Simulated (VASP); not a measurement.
A run of VASP 6.6.1 is set up as follows.

The input INCAR:

```
SYSTEM = PtSe2
PREC = Accurate ; ENCUT = 400
EDIFF = 1E-6 ; ISMEAR = 0
SIGMA = 0.05 ; LREAL = .False.
LASPH = .True. ; NELM = 120
ALGO = Normal ; ISIF = 2
LWAVE = .False. ; LCHARG = .False.
LDIPOL = .True. ; IDIPOL = 3
DIPOL = 0.5 0.5 0.375 ; GGA = PE
IVDW = 12 ; NBANDS = 31
GGA_COMPAT = .False. ; NELMDL = -8
```

File KPOINTS:

```
Automatic mesh
0
Gamma
  9 9 1
  0 0 0
```

The input POSCAR:

```
PtSe2
1.0
    3.7062873557      0.0000000000      0.0000000000
   -1.8531436778      3.2097390037      0.0000000000
    0.0000000000      0.0000000000     22.7998504960
Pt Se
2 4
Direct
    0.0000000000      0.0000000000      0.2554824921
    0.3333333333     -0.3333333333      0.4949544680
    0.3333333333      0.6666666667      0.3135952689
    0.6666666667      0.3333333333      0.1973697152
    0.6666666667      0.3333333333      0.5530672448
    1.0000000000      0.0000000000      0.4368416911
```

Potentials or basis: VASP PAW PBE potentials, release 64 (Pt, Se).

Run with:

```bash
$ cat potpaw_PBE.64/Pt/POTCAR potpaw_PBE.64/Se/POTCAR > POTCAR
$ mpirun -np 1 vasp_std > vasp.out
```

Question: What does it give for the band gap on the k mesh?

Answer: 0.60 eV (least direct gap 1.14 eV).

Question: Estimate the dispersion energy per atom.

Answer: -0.368 eV.

Question: Predict the largest force.

Answer: 0.103 eV/Å.

Forces on the atoms (eV/Å):
```
Pt   0.000  0.000  0.049
Pt   0.000  0.000 -0.049
Se   0.000  0.000 -0.103
Se   0.000  0.000 -0.030
Se   0.000  0.000  0.030
Se   0.000  0.000  0.103
```

Caveat: the cell differs from its parent crystal (layers slid over each other); spin-orbit coupling is left out, which moves the levels of the heavy elements.

Time and hardware: the PBE+D3(BJ) single point behind this (6 atoms in its input) took 1.7 min of wall time on one MPI rank of Intel Xeon 8481C. The host was shared with other jobs.
